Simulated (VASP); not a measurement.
# GaSb: single point with LDA

GaSb:

```
Ga Sb
1.0
     0.00000    3.01097    3.06998
     3.01097    0.00000    3.06998
     3.01097    3.01097    0.00000
Ga Sb
1 1
Direct
  0.00000 0.00000 0.00000
  0.25000 0.25000 0.25000
```

This cell differs from its parent crystal: strained cell.

| Item | Value |
| --- | --- |
| Program | VASP 6.6.1 |
| Task | single point |
| Functional | LDA |
| Potentials or basis | VASP PAW LDA potentials, release 64 (Ga_d, Sb) |
| Cutoff | 500 eV |
| k mesh | 10 × 10 × 10 |
| Occupations | gaussian, width 0.1 eV |
| Spin | no spin polarisation |

The pressure is -0.1 GPa and the band gap on the k mesh is 0.03 eV.

Stress tensor (GPa, compression positive):
```
 0.16  0.00  0.00
 0.00  0.16  0.00
 0.00  0.00 -0.77
```

Levels at points of the mesh, in eV from the valence-band top:
```
           k point  band 7  band 8  band 9  band 10  band 11  band 12
(0.00, 0.00, 0.00)   -0.12    0.00    0.00     0.03     2.69     2.69
(0.50, 0.00, 0.00)   -6.58   -1.32   -1.16     0.31     3.63     3.73
(0.50, 0.50, 0.00)   -7.08   -2.63   -2.63     0.86     1.16     8.71
(0.50, 0.00, 0.50)   -6.99   -2.76   -2.74     0.71     1.03     8.70
```

Run time: 34 s on 1 thread of Intel Xeon 8481C, with other jobs on the host, peak memory 0.22 GiB.

Caveat: the cell differs from its parent crystal (strained cell); the smearing spreads over this small gap; semilocal functionals underestimate gaps, and a narrow one can read as zero; spin-orbit coupling is left out, which moves the levels of the heavy elements. A k mesh can miss the band edges.
